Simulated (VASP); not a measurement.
# ZnCu2 (P1) in VASP: a series of runs

The runs below take ZnCu2 through single point, with LDA.

All numbers are computed with VASP 6.6.1; they aren't measurements. Logs are shortened: lines on timing, memory, paths and dates and some standing lists are left out, and cuts for length are marked.

## (1) The cell of the first run

The typed cell holds 3 atoms: a = 2.628 Å, b = 2.662 Å, c = 6.512 Å, α = 90.91°, β = 87.33°, γ = 120.41°.

## (2) Single point, LDA

INCAR reads:

```
SYSTEM = ZnCu2
PREC     = Accurate       ! precision mode
ENCUT    = 520            ! plane-wave cutoff, eV
EDIFF    = 1E-6           ! SCF threshold, eV
ISMEAR   = 1              ! smearing method
SIGMA    = 0.1            ! smearing width, eV
LREAL    = .False.        ! projectors in reciprocal space
LASPH    = .True.         ! aspherical terms in the spheres
NELM     = 60             ! most SCF steps
ALGO     = Normal         ! electronic algorithm
ISIF     = 2              ! what is computed and relaxed
LWAVE    = .False.        ! write WAVECAR
LCHARG   = .False.        ! write CHGCAR
GGA      = CA             ! functional
NBANDS   = 24             ! bands
```

KPOINTS reads:

```
Automatic mesh
0
Gamma
  9 8 3
  0 0 0
```

POSCAR reads:

```
ZnCu2
1.0
    2.6276659017     -0.0193376627      0.0618765274
   -1.3305849374      2.3058540496     -0.0212544574
    0.1506979962      0.0272244740      6.5103930348
Zn Cu
1 2
Direct
    0.9553100000      0.9979800000      0.0302200000
    0.3674000000      0.7276800000      0.6790100000
    0.6582300000      0.3259900000      0.3368000000
```

Potentials or basis: VASP PAW LDA potentials, release 64 (Zn, Cu).

The run is started by

```bash
cat potpaw_LDA.64/Zn/POTCAR potpaw_LDA.64/Cu/POTCAR > POTCAR
mpirun -np 1 vasp_std > vasp.out
```

OUTCAR:

```text
SYSTEM = ZnCu2
   PREC = Accurate
   ENCUT = 520
   EDIFF = 1E-6
   ISMEAR = 1
   LREAL = .False.
   LASPH = .True.
   NELM = 60
   ISIF = 2
   GGA = CA

 ion  position               nearest neighbor table
   1  0.955  0.998  0.030-   3 2.42   3 2.52   3 2.61   2 2.70   2 2.73   2 2.82
   2  0.367  0.728  0.679-   3 2.61   3 2.70   1 2.70   1 2.73   1 2.82
   3  0.658  0.326  0.337-   1 2.42   1 2.52   2 2.61   1 2.61   2 2.70

  LATTYP: Found a triclinic cell.
 ALAT       =     2.6291113267
 B/A-ratio  =     1.7468006936
 C/A-ratio  =     2.4769562884
 COS(alpha) =     0.0082275991
 COS(beta)  =     0.0304990206
 COS(gamma) =     0.8661268476

  Lattice vectors:

 A1 = (   1.2970809643,   2.2865163869,   0.0406220700)
 A2 = (  -0.0335039731,   4.5923704365,   0.0193676126)
 A3 = (   0.1506979962,   0.0272244740,   6.5103930348)

Analysis of symmetry for initial positions (statically):
=====================================================================
 Subroutine PRICEL returns:
 Original cell was already a primitive cell.

 Routine SETGRP: Setting up the symmetry group for a
 triclinic supercell.

 Subroutine GETGRP returns: Found  1 space group operations
 (whereof  1 operations were pure point group operations)
 out of a pool of  2 trial point group operations.

The static configuration has the point symmetry C_1 .

Analysis of symmetry for dynamics (positions and initial velocities):
=====================================================================
 Subroutine PRICEL returns:
 Original cell was already a primitive cell.

 Routine SETGRP: Setting up the symmetry group for a
 triclinic supercell.

 Subroutine GETGRP returns: Found  1 space group operations
 (whereof  1 operations were pure point group operations)
 out of a pool of  2 trial point group operations.

The dynamic configuration has the point symmetry C_1 .

 Subroutine INISYM returns: Found  1 space group operations
 (whereof  1 operations are pure point group operations),
 and found     1 'primitive' translations

----------------------------------------------------------------------------------------

                                     Primitive cell

  volume of cell :      39.2569

  direct lattice vectors                    reciprocal lattice vectors
     2.627665902 -0.019337663  0.061876527     0.382419385  0.220583659 -0.009774388
    -1.330584937  2.305854050 -0.021254457     0.003249884  0.435536646 -0.001896507
     0.150697996  0.027224474  6.510393035    -0.003624007 -0.000674591  0.153687264

  length of vectors
     2.628465473  2.662305566  6.512193834     0.441584958  0.435552899  0.153731466

  position of ions in fractional coordinates (direct lattice)
     0.955310000  0.997980000  0.030220000
     0.367400000  0.727680000  0.679010000
     0.658230000  0.325990000  0.336800000

  ion indices of the primitive-cell ions
   primitive index   ion index
                 1           1
                 2           2
                 3           3

----------------------------------------------------------------------------------------

 KPOINTS: Automatic mesh

Automatic generation of k-mesh.
 Grid dimensions read from file:
 generate k-points for:    9    8    3

 Generating k-lattice:

  Cartesian coordinates                     Fractional coordinates (reciprocal lattice)
     0.042491043  0.024509295 -0.001086043     0.111111111 -0.000000000  0.000000000
     0.000406236  0.054442081 -0.000237063     0.000000000  0.125000000 -0.000000000
    -0.001208002 -0.000224864  0.051229088    -0.000000000  0.000000000  0.333333333

  Length of vectors
     0.049064995  0.054444112  0.051243822

  Shift w.r.t. Gamma in fractional coordinates (k-lattice)
     0.000000000  0.000000000  0.000000000

 Subroutine IBZKPT returns following result:
 ===========================================

 Found    109 irreducible k-points:

 Following reciprocal coordinates:
            Coordinates               Weight
  0.000000  0.000000  0.000000      1.000000
  0.111111  0.000000  0.000000      2.000000
  0.222222  0.000000  0.000000      2.000000
  0.333333  0.000000  0.000000      2.000000
  0.444444  0.000000  0.000000      2.000000
  0.000000  0.125000  0.000000      2.000000
[... 16 lines left out ...]
 -0.111111  0.250000  0.000000      2.000000
 -0.000000  0.375000  0.000000      2.000000
 [... further k-points ...]
   k-points           NKPTS =    109   k-points in BZ     NKDIM =    109   number of bands    NBANDS=     24
   number of dos      NEDOS =    301   number of ions     NIONS =      3
   total plane-waves  NPLWV =  19200
   dimension x,y,z NGX =    20 NGY =   20 NGZ =   48
   dimension x,y,z NGXF=    40 NGYF=   40 NGZF=   96
   ions per type =               1   2
   NGX,Y,Z   is equivalent  to a cutoff of  12.65, 12.49, 12.25 a.u.
   NGXF,Y,Z  is equivalent  to a cutoff of  25.30, 24.98, 24.51 a.u.
 SYSTEM =  ZnCu2
   PREC   = accura    normal or accurate (medium, high low for compatibility)
   ISTART =      0    job   : 0-new  1-cont  2-samecut
   ICHARG =      2    charge: 1-file 2-atom 10-const
   ISPIN  =      1    spin polarized calculation?
   LNONCOLLINEAR =      F non collinear calculations
   LSORBIT =      F    spin-orbit coupling
   LASPH  =      T    aspherical Exc in radial PAW
   ENCUT  =  520.0 eV  38.22 Ry    6.18 a.u.   4.89  4.95 12.11*2*pi/ulx,y,z
   NELM   =     60;   NELMIN=  2; NELMDL= -5     # of ELM steps
   EDIFF  = 0.1E-05   stopping-criterion for ELM
   LREAL  =      F    real-space projection
   EDIFFG = 0.1E-04   stopping-criterion for IOM
   NSW    =      0    number of steps for IOM
   IBRION =     -1    ionic relax: 0-MD 1-quasi-New 2-CG
   NFREE  =      0    steps in history (QN), initial steepest desc. (CG)
   ISIF   =      2    stress and relaxation
   ISYM   =      2    0-nonsym 1-usesym 2-fastsym
   POTIM  = 0.5000    time-step for ionic-motion
   TEBEG  =    0.0;   TEEND  =   0.0 temperature during run
   PSTRESS=    0.0 pullay stress
   NELECT =      34.0000    total number of electrons
   NUPDOWN=      -1.0000    fix difference up-down
   EMIN   =  10.00;   EMAX   =-10.00  energy-range for DOS
   EFERMI =   0.00;   METHOD = LEGACY
   ISMEAR =     1;   SIGMA  =   0.10  broadening in eV -4-tet -1-fermi 0-gaus
   EFERMI_NEDOS =   21; number of points for ismear=-14 and -15
   IALGO  =     38    algorithm
   IMIX   =      4    mixing-type and parameters
     AMIX     =   0.40;   BMIX     =  1.00
     AMIX_MAG =   1.60;   BMIX_MAG =  1.00
  volume/ion in A,a.u.               =      13.09        88.31
  Fermi-wavevector in a.u.,A,eV,Ry     =   1.560495  2.948909 33.132175  2.435146
  Thomas-Fermi vector in A             =   2.663699
   LORBIT       =      0    0 simple, 1 ext, 2 COOP (PROOUT), +10 PAW based schemes
   GGA     = CA    functional components
   LHFCALC =     F    Hartree Fock is set to
   AEXX    =    0.0000 exact exchange contribution
   IVDW    =     0    specifies the selected vdW correction
   LEPSILON=     F    determine dielectric tensor
   LRPA    =     F    only Hartree local field effects (RPA)
 non-spin polarized calculation
 Methfessel and Paxton  Order N= 1 SIGMA  =   0.10
  energy-cutoff  :      520.00
  volume of cell :       39.26
 maximum number of plane-waves:      1078
   NGX =  9   NGY =  9   NGZ = 25

 number of electron      34.0000003 magnetization

 Free energy of the ion-electron system (eV)
  ---------------------------------------------------
  ext. energy  EPLUGINS =         0.00000000
  ---------------------------------------------------
  free energy    TOTEN  =       -11.07519196 eV

  energy without entropy =      -11.07501472  energy(sigma->0) =      -11.07513288

 E-fermi :   5.3921     XC(G=0): -12.5764

 val. band max:        5.3610123803   @ k =  -0.0000   0.3750   0.0000
 cond. band min:       5.4058612075   @ k =   0.2222   0.3750   0.3333
 fundamental gap:      0.0448488272
 Fermi energy:         5.3921053831

 k-point     1 :       0.0000    0.0000    0.0000
  band No.  band energies     occupation
      1      -4.6355      2.00000
      2      -2.8511      2.00000
      3      -2.3571      2.00000
      4      -2.2881      2.00000
      5      -1.8336      2.00000
      6      -1.7938      2.00000
[... 16 lines left out ...]
     23      25.1176      0.00000
     24      25.4026      0.00000

 k-point     2 :       0.1111    0.0000    0.0000
  band No.  band energies     occupation
      1      -4.2625      2.00000
      2      -2.7330      2.00000
      3      -2.3395      2.00000
      4      -2.2651      2.00000
      5      -1.9817      2.00000
      6      -1.8502      2.00000
[... 16 lines left out ...]
     23      23.2954      0.00000
     24      23.4470      0.00000

 k-point     3 :       0.2222    0.0000    0.0000
  band No.  band energies     occupation
      1      -3.2908      2.00000
      2      -2.5153      2.00000
      3      -2.3328      2.00000
      4      -2.2484      2.00000
      5      -2.0261      2.00000
      6      -1.8946      2.00000
[... 16 lines left out ...]
     23      18.9482      0.00000
     24      19.8700      0.00000

 k-point     4 :       0.3333    0.0000    0.0000
  band No.  band energies     occupation
      1      -2.9706      2.00000
      2      -2.5422      2.00000
      3      -2.2128      2.00000
      4      -1.9555      2.00000
      5      -1.7291      2.00000
      6      -1.0850      2.00000
[... 16 lines left out ...]
     23      16.2523      0.00000
     24      17.1151      0.00000

 k-point     5 :       0.4444    0.0000    0.0000
  band No.  band energies     occupation
      1      -3.0570      2.00000
      2      -2.6689      2.00000
      3      -2.0933      2.00000
      4      -1.9876      2.00000
      5      -1.5311      2.00000
      6       0.6468      2.00000
[... 451 lines left out ...]
 k-point    22 :      -0.2222    0.2500   -0.0000
  band No.  band energies     occupation
      1      -3.1818      2.00000
      2      -2.5165      2.00000
      3      -2.3569      2.00000
      4      -2.2673      2.00000
      5      -1.9440      2.00000
      6      -1.8642      2.00000
[... 16 lines left out ...]
     23      18.6085      0.00000
     24      18.7407      0.00000

 k-point    23 :      -0.1111    0.2500    0.0000
  band No.  band energies     occupation
      1      -3.3422      2.00000
      2      -2.5170      2.00000
      3      -2.4922      2.00000
      4      -2.2594      2.00000
      5      -1.9328      2.00000
      6      -1.8728      2.00000
[... 16 lines left out ...]
     23      19.9003      0.00000
     24      20.2199      0.00000

 k-point    24 :      -0.0000    0.3750    0.0000
  band No.  band energies     occupation
      1      -3.0195      2.00000
      2      -2.6148      2.00000
      3      -2.1660      2.00000
      4      -1.9360      2.00000
      5      -1.6409      2.00000
      6      -0.4121      2.00000
[... 16 lines left out ...]
     23      15.8863      0.00000
     24      17.2347      0.00000

 [... further k-points ...]

------------------------ aborting loop because EDIFF is reached ----------------------------------------

  FORCE on cell =-STRESS in cart. coord.  units (eV):
  Direction    XX          YY          ZZ          XY          YZ          ZX
  --------------------------------------------------------------------------------------
  -------------------------------------------------------------------------------------
  Total       -2.8254856     -2.9978139     -3.5271193      0.0613994      0.0648233     -0.2674877
  in kB     -115.3155357   -122.3487096   -143.9510587      2.5058721      2.6456120    -10.9168809
  external PRESSURE =    -127.2051014 kB  Pullay stress =       0.0000000 kB

 VOLUME and BASIS-vectors are now :
 -----------------------------------------------------------------------------
  energy-cutoff  :      520.00
  volume of cell :       39.26
      direct lattice vectors                 reciprocal lattice vectors
     2.627665902 -0.019337663  0.061876527     0.382419385  0.220583659 -0.009774388
    -1.330584937  2.305854050 -0.021254457     0.003249884  0.435536646 -0.001896507
     0.150697996  0.027224474  6.510393035    -0.003624007 -0.000674591  0.153687264

 POSITION                                       TOTAL-FORCE (eV/Angst)
 -----------------------------------------------------------------------------------
      1.18689      2.28355      0.23464         0.199378     -0.019140     -0.763408
      0.09949      1.68930      4.42789        -0.026042     -0.076505     -0.138041
      1.34661      0.74813      2.22650        -0.173336      0.095645      0.901448
 -----------------------------------------------------------------------------------
    total drift:                                0.000959     -0.000670      0.002158

  FREE ENERGIE OF THE ION-ELECTRON SYSTEM (eV)
  ---------------------------------------------------
  free  energy   TOTEN  =       -11.0751919570 eV

  energy  without entropy=      -11.0750147240  energy(sigma->0) =      -11.07513288
```

Wall time 2.7 min (1 thread of Intel Xeon 8259CL, shared host); peak memory 0.21 GiB.

Results:

```
Free energy            : -11.0752 eV
Pressure               : -12.7 GPa
Largest force          : 0.923 eV/Å
Band gap on the k mesh : zero (bands 17 and 18 overlap by 3.91 eV)
```

Forces in eV/Å, atoms in the order of the input:
```
Zn   0.199 -0.019 -0.763
Cu  -0.026 -0.077 -0.138
Cu  -0.173  0.096  0.901
```

Levels at points of the mesh, in eV from the Fermi level:
```
           k point  band 15  band 16  band 17  band 18  band 19  band 20
(0.00, 0.00, 0.00)    -2.40    -2.26    -2.00    -1.96     6.21     7.13
(0.00, 0.50, 0.00)    -1.58    -0.67    -0.63     0.62     2.48     4.14
```

Caveat: the cell stands under tension.

## (3) Single point, LDA

This run uses another cell than the first one, of 13.15 Å³/atom.

INCAR reads:

```
ALGO = Normal
EDIFF = 1E-6
ENCUT = 520
GGA = CA
ISIF = 2
ISMEAR = 1
LASPH = T
LCHARG = T
LELF = T
LREAL = F
LVHAR = T
LWAVE = F
NBANDS = 24
NELM = 60
PREC = Accurate
SIGMA = 0.1
```

KPOINTS reads:

```
k-points
0
Gamma
  9 8 3
```

POSCAR reads:

```
ZnCu2
1.0
    2.6320600000     -0.0193700000      0.0619800000
   -1.3328100000      2.3097100000     -0.0212900000
    0.1509500000      0.0272700000      6.5212800000
Zn Cu
1 2
Direct
    0.9553100000      0.9979800000      0.0302200000
    0.3674000000      0.7276800000      0.6790100000
    0.6582300000      0.3259900000      0.3368000000
```

Potentials or basis: VASP PAW LDA potentials, release 64 (Zn, Cu).

The run is started by

```bash
cat potpaw_LDA.64/Zn/POTCAR potpaw_LDA.64/Cu/POTCAR > POTCAR
mpirun -np 1 vasp_std > vasp.out
```

It took 2.6 min on 1 thread of Intel Xeon 8259CL, shared host; peak memory 0.21 GiB.

The run converged. Its results:

| Item | Value |
| --- | --- |
| Free energy | -11.0592 eV |
| Pressure | -13.2 GPa |
| Largest force | 0.905 eV/Å |
| Band gap on the k mesh | zero (bands 17 and 18 overlap by 3.90 eV) |

Forces in eV/Å, atoms in the order of the input:
```
Zn   0.197 -0.019 -0.744
Cu  -0.025 -0.075 -0.139
Cu  -0.171  0.094  0.883
```

Stress tensor (GPa, compression positive):
```
-11.97   0.27  -1.07
  0.27 -12.68   0.26
 -1.07   0.26 -14.81
```

Levels at points of the mesh, in eV from the Fermi level:
```
           k point  band 13  band 14  band 15  band 16  band 17  band 18  band 19  band 20  band 21  band 22
(0.00, 0.00, 0.00)    -2.73    -2.65    -2.39    -2.25    -2.00    -1.95     6.18     7.10    18.20    18.70
(0.00, 0.50, 0.00)    -2.06    -1.83    -1.57    -0.67    -0.62     0.62     2.47     4.12     5.06    11.16
```

Caveat: the cell stands under tension.

The gap in the log of VASP goes by the Fermi energy; the results here count the filled bands.